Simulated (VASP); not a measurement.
Here is a VASP 6.6.1 calculation.

File INCAR:

```
SYSTEM = InGa3N4
ALGO = Normal
EDIFF = 1E-6
EDIFFG = -0.005
ENCUT = 600
GGA = PS
IBRION = 2
ISIF = 3
ISMEAR = 0
LASPH = .TRUE.
LCHARG = .FALSE.
LREAL = .FALSE.
LWAVE = .FALSE.
NELM = 100
NSW = 100
PREC = Accurate
SIGMA = 0.02
```

Contents of KPOINTS:

```
k-points
0
G
  8 6 6
  0 0 0
```

Contents of POSCAR:

```
InGa3N4
1.0
   -3.2597547864      0.0000000000      0.0000000000
    0.0000000000      0.0051281707     -5.3202932487
    0.0000000000     -5.6831973717      0.0054675885
In Ga N
1 3 4
Direct
    0.5000000000     -0.0004190147      0.1644869841
    0.0000000000      0.0031117493      0.6664049538
    1.0000000000      0.4987907205      0.3398555663
    0.5000000000      0.5007472951      0.8274773825
    0.5000000000      0.5959572033      0.1649732301
    0.0000000000      0.6310468838      0.6679959854
    1.0000000000      0.1379834274      0.3562228348
    0.5000000000      0.1327817353      0.8125830631
```

Potentials or basis: VASP PAW PBE potentials, release 64 (In_d, Ga_d, N).

Launch:

```bash
$ cat potpaw_PBE.64/In_d/POTCAR potpaw_PBE.64/Ga_d/POTCAR potpaw_PBE.64/N/POTCAR > POTCAR
$ mpirun -np 1 vasp_std > vasp.out
```

(1) Predict the relaxed volume.

(2) What does it give for the space group after relaxing (to 0.05 Å)?

(3) Predict the band gap on the k mesh.

Results:

(1) 12.32 Å³/atom.

(2) Pm (No. 6).

(3) 0.96 eV, direct.

Caveat: the PAW data sets were made with another functional, which shifts forces and pressure a little; spin-orbit coupling is left out, which moves the levels of the heavy elements.

Time and hardware: the PBEsol cell relaxation behind this (8 atoms in its input) took 19 min of wall time on one MPI rank of AMD EPYC 9R45 (Zen 5). The host was shared, so the time is rough.
